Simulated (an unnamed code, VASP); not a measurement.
# Si2W3 in VASP and in the unnamed code

```
Si W
1.0
     6.58244    0.00000    0.00000
     0.00000    6.58244    0.00000
     0.00000    0.00000    3.27491
Si W
4 6
Direct
  0.12468 0.62468 0.00000
  0.85652 0.35652 0.00000
  0.62468 0.85652 0.00000
  0.35652 0.12468 0.00000
  0.50000 0.50000 0.00000
  0.00000 0.00000 0.00000
  0.65986 0.15986 0.50000
  0.34014 0.84014 0.50000
  0.15986 0.34014 0.50000
  0.84014 0.65986 0.50000
```

Change from the starting cell: all Si atoms moved +0.087 Å, as atom 1 towards its neighbour atom 2 (Si) at 2.496 Å.

Alike in both runs: task single point; functional PBEsol; k mesh 6 × 6 × 12; occupations gaussian, width 0.15 eV; no spin polarisation.

|  | VASP | unnamed code |
| --- | --- | --- |
| version | VASP 6.6.1 | unnamed code |
| potentials or method | VASP PAW PBE potentials, release 64 (Si, W_sv) | scalar-relativistic, plane waves, PAW |
| plane-wave cutoff (eV) | 520 | 420 |
| valence electrons in the cell | 100 | 100 |

|  | VASP | unnamed code | unnamed code less VASP |
| --- | --- | --- | --- |
| gap on the k mesh at the Fermi level (eV) | none | none | - |
| pressure (GPa) | 1.1 | 0.7 | -0.44 |
| traceless stress, the component that is largest in VASP (GPa) | 0.19 | 0.18 | -0.016 |
| rms of the force components (eV/Å) | 0.576 | 0.572 | -0.0041 |

VASP's potentials were made for PBE, not for PBEsol. Atom by atom the forces differ by 0.005 eV/Å (rms over components). A gap of «none» marks a metal or a gap that the smearing closes. The functional is the same, so the differences come from potentials, cutoffs and numerics.

Neither program's run includes spin-orbit coupling.

Cost of the runs:

- unnamed code: 13 s of wall time on 2 threads of an AMD EPYC 9R45 (Zen 5), started by `dft run input.yaml --threads 2 --pin off --max-ram 5120MiB --backend cpu --events-out ev --progress --plain --runs-dir out`.

Each run was timed once on a host shared with other jobs, which can slow it. A run may also have computed things that aren't shown. The unnamed code was a development build.
